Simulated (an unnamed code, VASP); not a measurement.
**Two plane-wave programs on TaAl2N3**

INCAR

```
ALGO = Normal ; EDIFF = 1E-6
ENCUT = 700 ; GGA = PE
GGA_COMPAT = F ; ISIF = 2
ISMEAR = 0 ; LASPH = T
LCHARG = T ; LELF = T
LREAL = F ; LVHAR = T
LWAVE = F ; NBANDS = 46
NELM = 120 ; PREC = Accurate
SIGMA = 0.1
```

File KPOINTS:

```
k-points
0
Gamma
  4 4 4
```

Contents of POSCAR:

```
TaAl2N3
1.0
    4.5867958321     -2.5631935639      0.0000000000
    4.5867958321      2.5631935639      0.0000000000
   -0.0923209865      0.0000000000      5.3601461949
Ta Al N
2 4 6
Direct
    0.9881446614      0.0177012822      0.0097588980
    0.0177012822      0.9881446614      0.5097588980
    0.3308759061      0.3316620220      0.7575477814
    0.3316620220      0.3308759061      0.2575477814
    0.6713609673      0.6738248505      0.7518729523
    0.6738248505      0.6713609673      0.2518729523
    0.9980483966      0.3983450007      0.0138833678
    0.0082569080      0.6008327425      0.5165880348
    0.6008327425      0.0082569080      0.0165880348
    0.3983450007      0.9980483966      0.5138833678
    0.3807639241      0.6296959808      0.9544750850
    0.6296959808      0.3807639241      0.4544750850
```

Input for the unnamed code:

```yaml
crystal:
  lattice:
    - [4.5867958321, -2.5631935639, 0.0]
    - [4.5867958321, 2.5631935639, 0.0]
    - [-0.0923209865, 0.0, 5.3601461949]
  atoms:
    - { symbol: Ta, position: [0.9881446614, 0.0177012822, 0.009758898] }
    - { symbol: Ta, position: [0.0177012822, 0.9881446614, 0.509758898] }
    - { symbol: Al, position: [0.3308759061, 0.331662022, 0.7575477814] }
    - { symbol: Al, position: [0.331662022, 0.3308759061, 0.2575477814] }
    - { symbol: Al, position: [0.6713609673, 0.6738248505, 0.7518729523] }
    - { symbol: Al, position: [0.6738248505, 0.6713609673, 0.2518729523] }
    - { symbol: "N", position: [0.9980483966, 0.3983450007, 0.0138833678] }
    - { symbol: "N", position: [0.008256908, 0.6008327425, 0.5165880348] }
    - { symbol: "N", position: [0.6008327425, 0.008256908, 0.0165880348] }
    - { symbol: "N", position: [0.3983450007, 0.9980483966, 0.5138833678] }
    - { symbol: "N", position: [0.3807639241, 0.6296959808, 0.954475085] }
    - { symbol: "N", position: [0.6296959808, 0.3807639241, 0.454475085] }
basis:
  ecutwfc: 420
kpoints:
  mp_grid: { grid: [4, 4, 4] }
hamiltonian:
  xc: pbe
scf:
  occupations: { method: gaussian, width: 0.1 }
  lower_state_search: "off"
output:
  forces: true
  stress: true
  eigenvalues: true
```

Change from the starting cell: the structure that the rattled cell fell into.

Alike in both runs: task single point; functional PBE; k mesh 4 × 4 × 4; occupations gaussian, width 0.1 eV; no spin polarisation.

|  | VASP | unnamed code |
| --- | --- | --- |
| version | VASP 6.6.1 | unnamed code |
| potentials or method | VASP PAW PBE potentials, release 64 (Ta_sv_GW, Al, N) | scalar-relativistic, plane waves, PAW |
| plane-wave cutoff (eV) | 700 | 420 |
| valence electrons in the cell | 68 | 68 |

```tsv
	VASP	unnamed code	unnamed code less VASP
gap on the k mesh at the Fermi level (eV)	none	none	-
pressure (GPa)	-0.1	0.2	+0.26
traceless stress, the component that is largest in VASP (GPa)	1.21	1.12	-0.084
rms of the force components (eV/Å)	0.219	0.219	0.0000
```

Atom by atom the forces differ by 0.008 eV/Å (rms over components). A gap of «none» marks a metal or a gap that the smearing closes. The functional is the same, so the differences come from potentials, cutoffs and numerics.

Spin-orbit coupling is off throughout.

Run times:

|  | unnamed code | VASP |
| --- | --- | --- |
| wall time | 12 s | not given |
| run on | 1 thread | 1 core |
| processor | Arm Neoverse V2 | AMD EPYC 9R45 (Zen 5) |
| launch command | `dft run input.yaml --threads 1 --pin off --max-ram 2560MiB --backend cpu --events-out ev --progress --plain --runs-dir out` | `mpirun -np 1 vasp_std > vasp.out` |

Each run was timed once on a host shared with other jobs, which can slow it. A time includes anything else that the run computed. The unnamed code was a development build.
